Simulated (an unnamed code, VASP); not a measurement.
# B in VASP and in the unnamed code

```
B
1.0
     1.71856    0.00000    0.00000
    -0.85928    1.48832    0.00000
     0.00000    0.00000    7.02540
B
2
Direct
  0.33333 0.66667 0.25000
  0.66667 0.33333 0.75000
```

Alike in both runs: task single point; functional LDA; k mesh 24 × 24 × 5; occupations fermi-dirac, width 0.1 eV; no spin polarisation.

```csv
,VASP,unnamed code
version,VASP 6.6.1,unnamed code
potentials or method,"VASP PAW LDA potentials, release 64 (B), cutoff 520 eV","plane waves (420 eV) with PAW, scalar-relativistic"
valence electrons in the cell,6,6
```

|  | VASP | unnamed code | unnamed code less VASP |
| --- | --- | --- | --- |
| pressure (GPa) | -7.7 | -7.8 | -0.07 |
| traceless stress, the component that is largest in VASP (GPa) | 6.80 | 6.98 | +0.182 |

LDA's correlation is that of Perdew and Zunger in VASP and of Perdew and Wang (1992) in the unnamed code.

How long it took:

- unnamed code: 0.89 s of wall time on 2 threads of an Arm Neoverse V1.

Each run was timed once on a shared host, so it is rough. A time includes anything else that the run computed. The unnamed code was a development build.
